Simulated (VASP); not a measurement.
Set up this calculation in VASP 6.6.1, as the native input.

```yaml
Task: relaxation of cell and atoms
Functional: PBE
Potentials_or_basis: VASP PAW PBE potentials, release 64 (Cr_pv, Sb, C)
Cutoff: 600 eV
k_mesh: 10 × 10 × 10
Occupations: gaussian, width 0.1 eV
Spin: no spin polarisation
Dipole_correction: no
Further_INCAR_settings: ALGO = Normal; EDIFF = 1e-06; IBRION = 2; EDIFFG = -0.01; NSW = 100; ISIF = 3
```

The structure of CrSbC3 lies in POSCAR:

```
CrSbC3
1.0
    4.0306109292      0.0000000000      0.0000000000
    0.0000000000      4.0306109292      0.0000000000
    0.0000000000      0.0000000000      3.8461510192
Cr Sb C
1 1 3
Direct
    0.5000000000      0.5000000000      0.4472604607
    0.0000000000      0.0000000000      0.1588028250
    0.5000000000      0.5000000000      0.9351451348
    0.0000000000      0.5000000000      0.4593957897
    0.5000000000      0.0000000000      0.4593957897
```

The input as run:

INCAR

```
PREC = Accurate ; ENCUT = 600
EDIFF = 1E-6 ; ISMEAR = 0
SIGMA = 0.1 ; LREAL = False
LASPH = True ; NELM = 60
ALGO = Normal ; ISIF = 3
LWAVE = False ; LCHARG = False
GGA = PE ; IBRION = 2
NSW = 100 ; EDIFFG = -0.01
```

KPOINTS

```
Automatic mesh
0
Gamma
  10 10 10
```

Potentials or basis: VASP PAW PBE potentials, release 64 (Cr_pv, Sb, C).

The run is started by

```bash
$ cat potpaw_PBE.64/Cr_pv/POTCAR potpaw_PBE.64/Sb/POTCAR potpaw_PBE.64/C/POTCAR > POTCAR
$ mpirun -np 1 vasp_std > vasp.out
```

Results of the run:

```json
{"Relaxed volume": "12.53 Å³/atom", "Relaxed cell": "a = 4.027 Å, b = 4.027 Å, c = 3.863 Å, α = 90.00°, β = 90.00°, γ = 90.00°", "Space group after relaxing (to 0.1 Å)": "P4mm (No. 99)", "Energy gained by relaxing": "1.6 meV/atom", "Ionic steps": "10", "Pressure after relaxing": "0.0 GPa", "Largest force after relaxing": "0.008 eV/Å", "Band gap on the k mesh": "zero (an odd number of electrons rules out a gap without spin polarisation)"}
```

Caveat: spin-orbit coupling is left out, which moves the levels of the heavy elements; the run has no spin polarisation.

Wall time 6.4 min on 1 thread of Intel(R) Xeon(R) Platinum 8559C (Emerald Rapids), with other jobs on the host, peak memory 0.34 GiB.
